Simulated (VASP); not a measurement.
Ga: electric field gradients with LDA

Ga:

```
Ga
1.0
    -1.42216    1.39987    2.22900
     1.39987   -1.42216    2.22900
     1.40813    1.40813   -2.24304
Ga
1
Direct
  0.00000 0.00000 0.00000
```

This cell differs from its parent crystal: equal xy, yz and zx shear strains of -1 %.

```json
{
  "Program": "VASP 6.6.1",
  "Task": "electric field gradients",
  "Functional": "LDA",
  "Potentials or basis": "VASP PAW LDA potentials, release 64 (Ga_d)",
  "Cutoff": "520 eV",
  "k mesh": "14 × 14 × 16",
  "Occupations": "fermi-dirac, width 0.05 eV",
  "Spin": "no spin polarisation",
  "Dipole correction": "no",
  "Further INCAR settings": "ALGO = Normal; EDIFF = 1e-08; NBANDS = 12"
}
```

```
Pressure                                : -1.5 GPa
Band gap on the k mesh                  : zero (an odd number of electrons rules out a gap without spin polarisation)
Largest electric field gradient by atom : Ga +20.6 V/Å²
```

Stress tensor (GPa, compression positive):
```
-1.49 -0.02 -0.01
-0.02 -1.49 -0.01
-0.01 -0.01 -1.65
```

Levels at points of the mesh, in eV from the Fermi level:
| k point | band 3 | band 4 | band 5 | band 6 | band 7 | band 8 | band 9 | band 10 |
| --- | --- | --- | --- | --- | --- | --- | --- | --- |
| (0.00, 0.00, 0.00) | -15.02 | -15.00 | -14.87 | -11.62 | 12.66 | 12.86 | 13.04 | 16.43 |
| (0.50, 0.00, 0.00) | -15.01 | -14.83 | -14.79 | -4.95 | -4.24 | 8.47 | 11.69 | 12.73 |
| (0.50, 0.50, 0.00) | -14.83 | -14.83 | -14.72 | -2.34 | -1.53 | 4.11 | 5.16 | 8.17 |
| (0.00, 0.00, 0.50) | -14.83 | -14.82 | -14.72 | -2.19 | -1.31 | 4.01 | 4.89 | 8.16 |
| (0.50, 0.00, 0.50) | -15.02 | -14.83 | -14.79 | -5.12 | -4.30 | 8.80 | 11.83 | 13.08 |
| (0.50, 0.50, 0.50) | -14.80 | -14.79 | -14.79 | -3.91 | -3.67 | 6.46 | 6.52 | 9.89 |

Electric field gradients, principal values (V/Å²):
| atom | least | middle | greatest (by size) |
| --- | --- | --- | --- |
| 1 Ga | -10.254 | -10.390 | 20.644 |

It took 83 s on 1 thread of AMD EPYC 9R45 96-Core Processor (Zen 5), on a shared host, peak memory 0.24 GiB.

Caveat: the cell differs from its parent crystal (equal xy, yz and zx shear strains of -1 %); without QUAD_EFG the Cq values of the log hold for a quadrupole moment of 1 mb, not for the nuclei.
